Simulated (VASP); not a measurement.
# B (Fm-3m) in VASP: notebook

Aim: see how the results for B move with the level of theory and the settings. Levels: r2SCAN, PBE. Tasks: single point, relaxation of cell and atoms.

Program: VASP 6.6.1. These are calculated values, not measurements. Logs are shortened: lines on timing, memory, paths and dates and some standing lists are left out, and cuts for length are marked.

### Step 1. The cell of the first run

The structure is cubic, space group Fm-3m (No. 225). Conventional cell: a = 2.865 Å, b = 2.865 Å, c = 2.865 Å, α = 90.00°, β = 90.00°, γ = 90.00°. Within 2.7 Å of B (site symmetry m-3m) lie 12 B at 2.03 Å.

### Step 2. Single point, r2SCAN

Input file POSCAR:

```
B
1.0
    0.0000000000      1.4324167111      1.4324167111
    1.4324167111      0.0000000000      1.4324167111
    1.4324167111      1.4324167111      0.0000000000
B
1
Direct
    0.0000000000      0.0000000000      0.0000000000
```

Input file INCAR.step1:

```
PREC = Accurate
ENCUT = 550
ISMEAR = -1
SIGMA = 0.08
LREAL = F
LASPH = T
NELM = 120
NBANDS = 8
GGA = PE
ALGO = Normal
EDIFF = 1E-5
LWAVE = T
LCHARG = F
GGA_COMPAT = F
```

Input file INCAR.step2:

```
PREC = Accurate
ENCUT = 550
EDIFF = 1E-6
ISMEAR = -1
SIGMA = 0.08
LREAL = F
LASPH = T
NELM = 120
ALGO = Normal
ISIF = 2
LWAVE = F
LCHARG = F
METAGGA = R2SCAN
LMIXTAU = T
NBANDS = 8
ISTART = 1
GGA_COMPAT = F
```

Input file KPOINTS:

```
Automatic mesh
0
Gamma
  16 16 16
```

Potentials or basis: VASP PAW PBE potentials, release 64 (B).

Run with:

```
$ cat potpaw_PBE.64/B/POTCAR > POTCAR
$ cp INCAR.step1 INCAR
$ mpirun -np 1 vasp_std > vasp.out
$ cp INCAR.step2 INCAR
$ mpirun -np 1 vasp_std > vasp.out
```

OUTCAR:

```text
PREC = Accurate
   ENCUT = 550
   EDIFF = 1E-6
   ISMEAR = -1
   LREAL = F
   LASPH = T
   NELM = 120
   ISIF = 2
   METAGGA = R2SCAN
   ISTART = 1

 ion  position               nearest neighbor table
   1  0.000  0.000  0.000-

  LATTYP: Found a face centered cubic cell.
 ALAT       =     2.8648334222

  Lattice vectors:

 A1 = (   0.0000000000,   1.4324167111,   1.4324167111)
 A2 = (   1.4324167111,   0.0000000000,   1.4324167111)
 A3 = (   1.4324167111,   1.4324167111,   0.0000000000)

Analysis of symmetry for initial positions (statically):
=====================================================================
 Subroutine PRICEL returns:
 Original cell was already a primitive cell.

 Routine SETGRP: Setting up the symmetry group for a
 face centered cubic supercell.

 Subroutine GETGRP returns: Found 48 space group operations
 (whereof 48 operations were pure point group operations)
 out of a pool of 48 trial point group operations.

The static configuration has the point symmetry O_h .

Analysis of symmetry for dynamics (positions and initial velocities):
=====================================================================
 Subroutine PRICEL returns:
 Original cell was already a primitive cell.

 Routine SETGRP: Setting up the symmetry group for a
 face centered cubic supercell.

 Subroutine GETGRP returns: Found 48 space group operations
 (whereof 48 operations were pure point group operations)
 out of a pool of 48 trial point group operations.

The dynamic configuration has the point symmetry O_h .

 Subroutine INISYM returns: Found 48 space group operations
 (whereof 48 operations are pure point group operations),
 and found     1 'primitive' translations

----------------------------------------------------------------------------------------

                                     Primitive cell

  volume of cell :       5.8781

  direct lattice vectors                    reciprocal lattice vectors
     0.000000000  1.432416711  1.432416711    -0.349060435  0.349060435  0.349060435
     1.432416711  0.000000000  1.432416711     0.349060435 -0.349060435  0.349060435
     1.432416711  1.432416711  0.000000000     0.349060435  0.349060435 -0.349060435

  length of vectors
     2.025743140  2.025743140  2.025743140     0.604590408  0.604590408  0.604590408

  position of ions in fractional coordinates (direct lattice)
     0.000000000  0.000000000  0.000000000

  ion indices of the primitive-cell ions
   primitive index   ion index
                 1           1

----------------------------------------------------------------------------------------

 KPOINTS: Automatic mesh

Automatic generation of k-mesh.
 Grid dimensions read from file:
 generate k-points for:   16   16   16

 Generating k-lattice:

  Cartesian coordinates                     Fractional coordinates (reciprocal lattice)
    -0.021816277  0.021816277  0.021816277     0.062500000  0.000000000  0.000000000
     0.021816277 -0.021816277  0.021816277     0.000000000  0.062500000  0.000000000
     0.021816277  0.021816277 -0.021816277     0.000000000  0.000000000  0.062500000

  Length of vectors
     0.037786900  0.037786900  0.037786900

  Shift w.r.t. Gamma in fractional coordinates (k-lattice)
     0.000000000  0.000000000  0.000000000

 Subroutine IBZKPT returns following result:
 ===========================================

 Found    145 irreducible k-points:

 Following reciprocal coordinates:
            Coordinates               Weight
  0.000000  0.000000  0.000000      1.000000
  0.062500  0.000000  0.000000      8.000000
  0.125000  0.000000  0.000000      8.000000
  0.187500  0.000000  0.000000      8.000000
  0.250000  0.000000  0.000000      8.000000
  0.312500  0.000000  0.000000      8.000000
[... 16 lines left out ...]
 -0.125000  0.062500  0.000000     24.000000
 -0.062500  0.062500  0.000000     12.000000
 [... further k-points ...]
   k-points           NKPTS =    145   k-points in BZ     NKDIM =    145   number of bands    NBANDS=      8
   number of dos      NEDOS =    301   number of ions     NIONS =      1
   total plane-waves  NPLWV =   4096
   dimension x,y,z NGX =    16 NGY =   16 NGZ =   16
   dimension x,y,z NGXF=    32 NGYF=   32 NGZF=   32
   ions per type =               1
   NGX,Y,Z   is equivalent  to a cutoff of  13.13, 13.13, 13.13 a.u.
   NGXF,Y,Z  is equivalent  to a cutoff of  26.26, 26.26, 26.26 a.u.
 SYSTEM =  unknown system
   PREC   = accura    normal or accurate (medium, high low for compatibility)
   ISTART =      1    job   : 0-new  1-cont  2-samecut
   ICHARG =      0    charge: 1-file 2-atom 10-const
   ISPIN  =      1    spin polarized calculation?
   LNONCOLLINEAR =      F non collinear calculations
   LSORBIT =      F    spin-orbit coupling
   LASPH  =      T    aspherical Exc in radial PAW
   ENCUT  =  550.0 eV  40.42 Ry    6.36 a.u.   3.87  3.87  3.87*2*pi/ulx,y,z
   NELM   =    120;   NELMIN=  2; NELMDL=  0     # of ELM steps
   EDIFF  = 0.1E-05   stopping-criterion for ELM
   LREAL  =      F    real-space projection
   EDIFFG = 0.1E-04   stopping-criterion for IOM
   NSW    =      0    number of steps for IOM
   IBRION =     -1    ionic relax: 0-MD 1-quasi-New 2-CG
   NFREE  =      0    steps in history (QN), initial steepest desc. (CG)
   ISIF   =      2    stress and relaxation
   ISYM   =      2    0-nonsym 1-usesym 2-fastsym
   POTIM  = 0.5000    time-step for ionic-motion
   TEBEG  =    0.0;   TEEND  =   0.0 temperature during run
   PSTRESS=    0.0 pullay stress
   NELECT =       3.0000    total number of electrons
   NUPDOWN=      -1.0000    fix difference up-down
   EMIN   =  10.00;   EMAX   =-10.00  energy-range for DOS
   EFERMI =   0.00;   METHOD = LEGACY
   ISMEAR =    -1;   SIGMA  =   0.08  broadening in eV -4-tet -1-fermi 0-gaus
   EFERMI_NEDOS =   21; number of points for ismear=-14 and -15
   IALGO  =     38    algorithm
   IMIX   =      4    mixing-type and parameters
     AMIX     =   0.40;   BMIX     =  1.00
     AMIX_MAG =   1.60;   BMIX_MAG =  1.00
  volume/ion in A,a.u.               =       5.88        39.67
  Fermi-wavevector in a.u.,A,eV,Ry     =   1.308286  2.472301 23.287882  1.711611
  Thomas-Fermi vector in A             =   2.438963
   LORBIT       =      0    0 simple, 1 ext, 2 COOP (PROOUT), +10 PAW based schemes
   METAGGA = R2SCAN    functional components
   LHFCALC =     F    Hartree Fock is set to
   AEXX    =    0.0000 exact exchange contribution
   IVDW    =     0    specifies the selected vdW correction
   LEPSILON=     F    determine dielectric tensor
   LRPA    =     F    only Hartree local field effects (RPA)
 non-spin polarized calculation
  energy-cutoff  :      550.00
  volume of cell :        5.88
 maximum number of plane-waves:       190
   NGX =  7   NGY =  7   NGZ =  7

 number of electron       3.0000000 magnetization

 Free energy of the ion-electron system (eV)
  ---------------------------------------------------
  ext. energy  EPLUGINS =         0.00000000
  ---------------------------------------------------
  free energy    TOTEN  =        -5.88300584 eV

  energy without entropy =       -5.87819355  energy(sigma->0) =       -5.88059970

 E-fermi :  10.7267     XC(G=0): -14.1180

 val. band max:       10.7140387272   @ k =   0.3750   0.0625   0.0000
 cond. band min:      10.8055405674   @ k =  -0.3125   0.5000   0.1875
 fundamental gap:      0.0915018402
 Fermi energy:        10.7267491989

 k-point     1 :       0.0000    0.0000    0.0000
  band No.  band energies     occupation
      1      -9.7951      2.00000
      2      28.1913      0.00000
      3      28.1913      0.00000
      4      28.1913      0.00000
      5      44.6597      0.00000
      6      44.6597      0.00000
      7      44.6597      0.00000
      8      48.6770      0.00000

 k-point     2 :       0.0625    0.0000    0.0000
  band No.  band energies     occupation
      1      -9.6122      2.00000
      2      27.2373      0.00000
      3      27.9954      0.00000
      4      27.9954      0.00000
      5      42.9788      0.00000
      6      45.0841      0.00000
      7      45.0841      0.00000
      8      51.6404      0.00000

 k-point     3 :       0.1250    0.0000    0.0000
  band No.  band energies     occupation
      1      -9.0640      2.00000
      2      24.6063      0.00000
      3      27.4901      0.00000
      4      27.4901      0.00000
      5      41.6877      0.00000
      6      46.0532      0.00000
      7      46.0532      0.00000
      8      52.9040      0.00000

 k-point     4 :       0.1875    0.0000    0.0000
  band No.  band energies     occupation
      1      -8.1515      2.00000
      2      20.9724      0.00000
      3      26.8469      0.00000
      4      26.8469      0.00000
      5      41.6171      0.00000
      6      46.4297      0.00000
      7      46.4297      0.00000
      8      50.4705      0.00000

 k-point     5 :       0.2500    0.0000    0.0000
  band No.  band energies     occupation
      1      -6.8786      2.00000
      2      16.9996      0.00000
      3      26.2155      0.00000
      4      26.2155      0.00000
      5      42.3384      0.00000
      6      45.3128      0.00000
      7      45.3128      0.00000
      8      48.3680      0.00000
[... 177 lines left out ...]
 k-point    22 :      -0.1875    0.0625    0.0000
  band No.  band energies     occupation
      1      -7.6042      2.00000
      2      19.7330      0.00000
      3      24.8820      0.00000
      4      27.4785      0.00000
      5      41.4180      0.00000
      6      45.4982      0.00000
      7      45.8524      0.00000
      8      51.3997      0.00000

 k-point    23 :      -0.1250    0.0625    0.0000
  band No.  band energies     occupation
      1      -8.6377      2.00000
      2      23.4934      0.00000
      3      25.6284      0.00000
      4      28.0021      0.00000
      5      41.0371      0.00000
      6      46.0447      0.00000
      7      47.0233      0.00000
      8      51.6200      0.00000

 k-point    24 :      -0.0625    0.0625    0.0000
  band No.  band energies     occupation
      1      -9.3076      2.00000
      2      26.4699      0.00000
      3      26.4756      0.00000
      4      28.2127      0.00000
      5      41.6320      0.00000
      6      45.2599      0.00000
      7      46.5337      0.00000
      8      53.3959      0.00000

 [... further k-points ...]

------------------------ aborting loop because EDIFF is reached ----------------------------------------

  FORCE on cell =-STRESS in cart. coord.  units (eV):
  Direction    XX          YY          ZZ          XY          YZ          ZX
  --------------------------------------------------------------------------------------
  -------------------------------------------------------------------------------------
  Total       -0.1301487     -0.1301487     -0.1301487      0.0000000     -0.0000000      0.0000000
  in kB      -35.4741717    -35.4741717    -35.4741717      0.0000000     -0.0000000      0.0000000
  external PRESSURE =     -35.4741717 kB  Pullay stress =       0.0000000 kB

 VOLUME and BASIS-vectors are now :
 -----------------------------------------------------------------------------
  energy-cutoff  :      550.00
  volume of cell :        5.88
      direct lattice vectors                 reciprocal lattice vectors
     0.000000000  1.432416711  1.432416711    -0.349060435  0.349060435  0.349060435
     1.432416711  0.000000000  1.432416711     0.349060435 -0.349060435  0.349060435
     1.432416711  1.432416711  0.000000000     0.349060435  0.349060435 -0.349060435

 POSITION                                       TOTAL-FORCE (eV/Angst)
 -----------------------------------------------------------------------------------
      0.00000      0.00000      0.00000         0.000000      0.000000      0.000000
 -----------------------------------------------------------------------------------
    total drift:                                0.000000     -0.000000      0.000000

  FREE ENERGIE OF THE ION-ELECTRON SYSTEM (eV)
  ---------------------------------------------------
  free  energy   TOTEN  =        -5.8830058414 eV

  energy  without entropy=       -5.8781935548  energy(sigma->0) =       -5.88059970
```

Wall time 25 s (1 thread of Intel Xeon 8259CL, shared host); peak memory 0.11 GiB.

What came out:

* Free energy: -5.8830 eV
* Pressure: -3.5 GPa

Levels at points of the mesh, in eV from the Fermi level:
```
           k point  band 1  band 2  band 3  band 4  band 5  band 6
(0.00, 0.00, 0.00)  -20.52   17.46   17.46   17.46   33.93   33.93
(0.50, 0.00, 0.00)  -10.64   -6.14   14.27   14.27   30.49   30.49
(0.50, 0.50, 0.00)   -7.65   -0.41    6.69    6.69   16.52   21.48
```

Caveat: the PAW data sets were made with another functional, which shifts forces and pressure a little.

### Step 3. Relaxation of cell and atoms, PBE

This run uses another cell than the first one, of 11.12 Å³/atom, 1.892 times its volume.

Input file INCAR:

```
PREC = Accurate
ENCUT = 500
EDIFF = 1E-7
ISMEAR = -1
SIGMA = 0.08
LREAL = F
LASPH = T
NELM = 120
ALGO = Normal
ISIF = 3
LWAVE = F
LCHARG = F
GGA = PE
IBRION = 2
NSW = 100
EDIFFG = -0.005
GGA_COMPAT = F
NELMIN = 4
```

KPOINTS is that of step 2.

Input file POSCAR:

```
B
1.0
    0.0000000000      1.7717639764      1.7717639764
    1.7717639764      0.0000000000      1.7717639764
    1.7717639764      1.7717639764      0.0000000000
B
1
Direct
    0.0000000000      0.0000000000      0.0000000000
```

Potentials or basis: VASP PAW PBE potentials, release 64 (B).

Run with:

```
$ cat potpaw_PBE.64/B/POTCAR > POTCAR
$ mpirun -np 1 vasp_std > vasp.out
```

OUTCAR:

```text
PREC = Accurate
   ENCUT = 500
   EDIFF = 1E-7
   ISMEAR = -1
   LREAL = F
   LASPH = T
   NELM = 120
   ISIF = 3
   GGA = PE
   IBRION = 2
   NSW = 100
   EDIFFG = -0.005
   NELMIN = 4

 ion  position               nearest neighbor table
   1  0.000  0.000  0.000-

  LATTYP: Found a face centered cubic cell.
 ALAT       =     3.5435279528

  Lattice vectors:

 A1 = (   0.0000000000,   1.7717639764,   1.7717639764)
 A2 = (   1.7717639764,   0.0000000000,   1.7717639764)
 A3 = (   1.7717639764,   1.7717639764,   0.0000000000)

Analysis of symmetry for initial positions (statically):
=====================================================================
 Subroutine PRICEL returns:
 Original cell was already a primitive cell.

 Routine SETGRP: Setting up the symmetry group for a
 face centered cubic supercell.

 Subroutine GETGRP returns: Found 48 space group operations
 (whereof 48 operations were pure point group operations)
 out of a pool of 48 trial point group operations.

The static configuration has the point symmetry O_h .

[... 136 lines left out ...]
   LHFCALC =     F    Hartree Fock is set to
   AEXX    =    0.0000 exact exchange contribution
   IVDW    =     0    specifies the selected vdW correction
   LEPSILON=     F    determine dielectric tensor
   LRPA    =     F    only Hartree local field effects (RPA)
 conjugate gradient relaxation of ions
 non-spin polarized calculation
  energy-cutoff  :      500.00
  volume of cell :       11.12
 maximum number of plane-waves:       295
   NGX =  9   NGY =  9   NGZ =  9

--------------------------------------- Ionic step        1  -------------------------------------------

 number of electron       3.0000000 magnetization

 Free energy of the ion-electron system (eV)
  ---------------------------------------------------
  ext. energy  EPLUGINS =         0.00000000
  ---------------------------------------------------
  free energy    TOTEN  =        -4.09351750 eV

  energy without entropy =       -4.08660131  energy(sigma->0) =       -4.09005941

 E-fermi :   3.7876     XC(G=0): -10.5134

 val. band max:        3.6690300068   @ k =   0.3750   0.0625   0.0000
 cond. band min:       3.8052406209   @ k =  -0.2500   0.3125   0.1250
 fundamental gap:      0.1362106141
 Fermi energy:         3.7875677641
[... 491 lines left out ...]
  FREE ENERGIE OF THE ION-ELECTRON SYSTEM (eV)
  ---------------------------------------------------
  free  energy   TOTEN  =        -5.3502361205 eV

  energy  without entropy=       -5.3453227596  energy(sigma->0) =       -5.34777944

[... ionic steps 4 to 13 ...]

--------------------------------------- Ionic step       14  -------------------------------------------

 number of electron       3.0000000 magnetization

------------------------ aborting loop because EDIFF is reached ----------------------------------------
[... 65 lines left out ...]
--------------------------------------- Ionic step       16  -------------------------------------------

 number of electron       3.0000000 magnetization

 Free energy of the ion-electron system (eV)
  ---------------------------------------------------
  ext. energy  EPLUGINS =         0.00000000
  ---------------------------------------------------
  free energy    TOTEN  =        -5.35381255 eV

  energy without entropy =       -5.34906083  energy(sigma->0) =       -5.35143669

 E-fermi :  10.6000     XC(G=0): -13.0280

 val. band max:       10.5743535810   @ k =   0.5000   0.2500   0.1250
 cond. band min:      10.6051970766   @ k =   0.3750   0.0625   0.0000
 fundamental gap:      0.0308434956
 Fermi energy:        10.5999637796
[... 220 lines left out ...]
  FREE ENERGIE OF THE ION-ELECTRON SYSTEM (eV)
  ---------------------------------------------------
  free  energy   TOTEN  =        -5.3538125469 eV

  energy  without entropy=       -5.3490608321  energy(sigma->0) =       -5.35143669

 reached required accuracy - stopping structural energy minimisation
```

It took 59 s on 1 thread of Intel Xeon 8259CL, shared host; peak memory 0.12 GiB.

Results:

```yaml
Free_energy: -5.3538 eV
Relaxed_volume: 5.88 Å³/atom
Relaxed_cell: a = 2.026 Å, b = 2.026 Å, c = 2.026 Å, α = 60.00°, β = 60.00°, γ = 60.00°
Space_group_after_relaxing_to_0.05_Å: Fm-3m (No. 225)
Energy_gained_by_relaxing: 1260.3 meV/atom
Ionic_steps: 16
Pressure_after_relaxing: 0.0 GPa
```

The path:
| step | energy change (eV) | largest force (eV/Å) | pressure (GPa) | volume (Å³) |
| --- | --- | --- | --- | --- |
| 1 | 0.0000 | 0.0000 | -40.64 | 11.12 |
| 2 | -1.0853 | 0.0000 | -36.67 | 7.17 |
| 3 | -1.2567 | 0.0000 | -6.99 | 6.04 |
| 4 | -1.2600 | 0.0000 | 2.00 | 5.84 |
| 5 | -1.2600 | 0.0000 | -1.94 | 5.92 |
| 6 | -1.2601 | 0.0000 | -1.86 | 5.92 |
| 7 | -1.2601 | 0.0000 | -1.64 | 5.91 |
| 8 | -1.2601 | 0.0000 | -1.63 | 5.91 |
| 9 | -1.2601 | 0.0000 | -1.62 | 5.91 |
| 10 | -1.2601 | 0.0000 | -1.60 | 5.91 |
| 11 | -1.2601 | 0.0000 | -1.55 | 5.91 |
| 12 | -1.2601 | 0.0000 | -1.47 | 5.91 |
| 13 | -1.2602 | 0.0000 | -1.29 | 5.91 |
| 14 | -1.2602 | 0.0000 | -0.93 | 5.90 |
| 15 | -1.2603 | 0.0000 | -0.21 | 5.88 |
| 16 | -1.2603 | 0.0000 | 0.00 | 5.88 |

Final structure:
```
CELL_PARAMETERS angstrom
0.00000 1.43244 1.43244
1.43244 0.00000 1.43244
1.43244 1.43244 0.00000
ATOMIC_POSITIONS crystal
B 0.00000 0.00000 0.00000
```

Levels at points of the mesh, in eV from the Fermi level:
| k point | band 1 | band 2 | band 3 | band 4 |
| --- | --- | --- | --- | --- |
| (0.00, 0.00, 0.00) | -19.23 | 16.00 | 16.00 | 16.00 |
| (0.50, 0.00, 0.00) | -10.04 | -5.67 | 13.05 | 13.05 |
| (0.50, 0.50, 0.00) | -7.24 | -0.28 | 6.09 | 6.09 |

Caveat: the volume moved by over 15 % at a fixed basis, so the end points are rough.
